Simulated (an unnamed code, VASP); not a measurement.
**One calculation of Tl, two programs**

```
CELL_PARAMETERS angstrom
6.07587 0.00000 0.00000
0.00000 6.07587 0.00000
0.00000 0.00000 6.07587
ATOMIC_POSITIONS crystal
Tl 0.00000 0.00000 0.00000
Tl 0.50000 0.50000 0.50000
Tl 0.25000 0.00000 0.50000
Tl 0.75000 0.00000 0.50000
Tl 0.50000 0.25000 0.00000
Tl 0.50000 0.75000 0.00000
Tl 0.00000 0.50000 0.25000
Tl 0.00000 0.50000 0.75000
```

Alike in both runs: task relaxation of cell and atoms; functional BLYP; k mesh 4 × 4 × 4; occupations fermi-dirac, width 0.1 eV; no spin polarisation.

```csv
,VASP,unnamed code
version,VASP 6.6.1,unnamed code
potentials or method,"VASP PAW PBE potentials, release 64 (Tl_d)","plane waves (420 eV) with PAW, scalar-relativistic"
plane-wave cutoff (eV),600,420
valence electrons in the cell,104,104
```

|  | VASP | unnamed code | unnamed code less VASP |
| --- | --- | --- | --- |
| relaxed volume (Å³/atom) | 35.84 | 35.78 | -0.061 |
| relaxed length of the cell vector where the two differ most in proportion (Å) | 6.594 | 6.590 | -0.0037 |

VASP's potentials were made for PBE, not for BLYP.

Spin-orbit coupling is off throughout. Noted on VASP's run: the volume moved by over 15 %.

How long it took:

- unnamed code: 11 s of wall time on 4 threads of an Arm Neoverse V1, started by `dft run input.yaml --threads 4 --pin off --max-ram 8192MiB --backend cpu --events-out ev --progress --plain --runs-dir out`.

Each run was timed once on a host shared with other jobs, which can slow it. The unnamed code's time covers its whole relaxation, of 6 steps. The unnamed code was a development build. These times show the scale of the cost.
